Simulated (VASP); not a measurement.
Set up this calculation in VASP 6.6.1, as the native input.

- Task: single point
- Functional: PBE
- Potentials or basis: VASP PAW PBE potentials, release 64 (Pt, Ti_sv, N)
- Cutoff: 520 eV
- k mesh: 3 × 3 × 3
- Occupations: methfessel-paxton, width 0.1 eV
- Spin: no spin polarisation
- Dipole correction: no
- Further INCAR settings: LREAL = Auto; ALGO = Normal; EDIFF = 1e-06; NBANDS = 150

The structure of Ti14PtN16 (a cell with a defect) lies in POSCAR:

```
Ti14PtN16
1.0
   -4.2467410700      4.2467410700      4.2467410700
    4.2467410700     -4.2467410700      4.2467410700
    4.2467410700      4.2467410700     -4.2467410700
Pt Ti N
1 14 16
Direct
    0.0701683387      0.1396623115      0.0701944839
   -0.0056936187      0.2486069620      0.7508787896
    0.0043651533      0.5016470339      0.4981036826
    0.0050675775      0.7417838618      0.2471886341
    0.2374955312     -0.0142486176      0.7491201424
    0.2550353689      0.2485393847      0.4985030582
    0.2472395106      0.7418170114      0.0051329693
    0.4915229004     -0.0176752848      0.4916058301
    0.4985046466      0.2486238543      0.2551494593
    0.4980764159      0.5015984630      0.0043406692
    0.4953639805      0.7417357899      0.7374982152
    0.7490199152     -0.0142969874      0.2374289749
    0.7508512627      0.2485831064     -0.0056630879
    0.7573410556      0.5138781219      0.7573425653
    0.7375012966      0.7418248524      0.4953687851
   -0.0025960970     -0.0059741906      0.4974477786
   -0.0238690289      0.2520819389      0.2768322412
   -0.0093223624      0.4953361435     -0.0093120239
   -0.0060602657      0.7318199706      0.7387172853
    0.2538934560     -0.0141120623      0.2539200850
    0.2767999279      0.2521008166     -0.0238397615
    0.2479748439      0.4951470487      0.7480111533
    0.2486445466      0.7524875767      0.5046201317
    0.4973834003     -0.0059914976     -0.0025792334
    0.5007735141      0.2449988206      0.7450018832
    0.5054442745      0.4953280345      0.5054408418
    0.5046071878      0.7524723908      0.2486868630
    0.7327638645     -0.0141246638      0.7327851922
    0.7449986185      0.2449983813      0.5008025470
    0.7479607488      0.4951432475      0.2479828985
    0.7387051477      0.7318304627     -0.0060794992
```

The input as run:

INCAR

```
SYSTEM = Ti14PtN16
PREC = Accurate
ENCUT = 520
EDIFF = 1E-6
ISMEAR = 1
SIGMA = 0.1
LREAL = Auto
LASPH = .True.
NELM = 120
ALGO = Normal
ISIF = 2
LWAVE = .False.
LCHARG = .False.
GGA = PE
NBANDS = 150
GGA_COMPAT = .False.
```

KPOINTS

```
regular mesh
0
Gamma
  3 3 3
  0 0 0
```

Potentials or basis: VASP PAW PBE potentials, release 64 (Pt, Ti_sv, N).

The run is started by

```sh
$ cat potpaw_PBE.64/Pt/POTCAR potpaw_PBE.64/Ti_sv/POTCAR potpaw_PBE.64/N/POTCAR > POTCAR
$ mpirun -np 1 vasp_std > vasp.out
```

It gave:

```
Pressure               : 5.4 GPa
Largest force          : 0.065 eV/Å
Band gap on the k mesh : zero (bands 129 and 130 overlap by 0.18 eV)
```

Caveat: spin-orbit coupling is left out, which moves the levels of the heavy elements.

Run time: 60 min on 1 thread of Intel Xeon 8259CL, with other jobs on the host, peak memory 0.69 GiB.
